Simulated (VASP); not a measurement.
Write the native input for VASP 6.6.1 that does the following.

- Task: single point
- Functional: PBEsol
- Potentials or basis: VASP PAW PBE potentials, release 64 (Si, Mo_sv)
- Cutoff: 520 eV
- k mesh: 16 × 16 × 16
- Occupations: fermi-dirac, width 0.08 eV
- Spin: no spin polarisation
- Dipole correction: no
- Further INCAR settings: ALGO = Normal; EDIFF = 1e-06; NBANDS = 18

The structure of Si2Mo lies in POSCAR:

```
Si2Mo
1.0
   -1.5723475000      1.6116525000      3.9305000000
    1.6116525000     -1.5723475000      3.9305000000
    1.5883475000      1.5883475000     -3.9145000000
Si Mo
2 1
Direct
    0.3330000000      0.3330000000      0.0000000000
    0.6670000000      0.6670000000      0.0000000000
    0.0000000000      0.0000000000      0.0000000000
```

This cell differs from its parent crystal: equal xy, yz and zx shear strains of +1 %.

These files were run (other wordings do the same):

INCAR

```
SYSTEM = Si2Mo
PREC = Accurate ; ENCUT = 520
EDIFF = 1E-6 ; ISMEAR = -1
SIGMA = 0.08 ; LREAL = .FALSE.
LASPH = .TRUE. ; NELM = 60
ALGO = Normal ; ISIF = 2
LWAVE = .FALSE. ; LCHARG = .FALSE.
GGA = PS ; NBANDS = 18
```

KPOINTS

```
Automatic mesh
0
G
  16 16 16
  0 0 0
```

Potentials or basis: VASP PAW PBE potentials, release 64 (Si, Mo_sv).

Launch:

```bash
$ cat potpaw_PBE.64/Si/POTCAR potpaw_PBE.64/Mo_sv/POTCAR > POTCAR
$ mpirun -np 1 vasp_std > vasp.out
```

Results of the run:

The pressure is -2.3 GPa. The largest force is 0.321 eV/Å. The band gap on the k mesh is zero (bands 11 and 12 overlap by 1.02 eV).

Caveat: the cell differs from its parent crystal (equal xy, yz and zx shear strains of +1 %); the PAW data sets were made with another functional, which shifts forces and pressure a little.

It took 27 min on 1 thread of AMD EPYC (Zen 3) (shared host), peak memory 0.78 GiB.
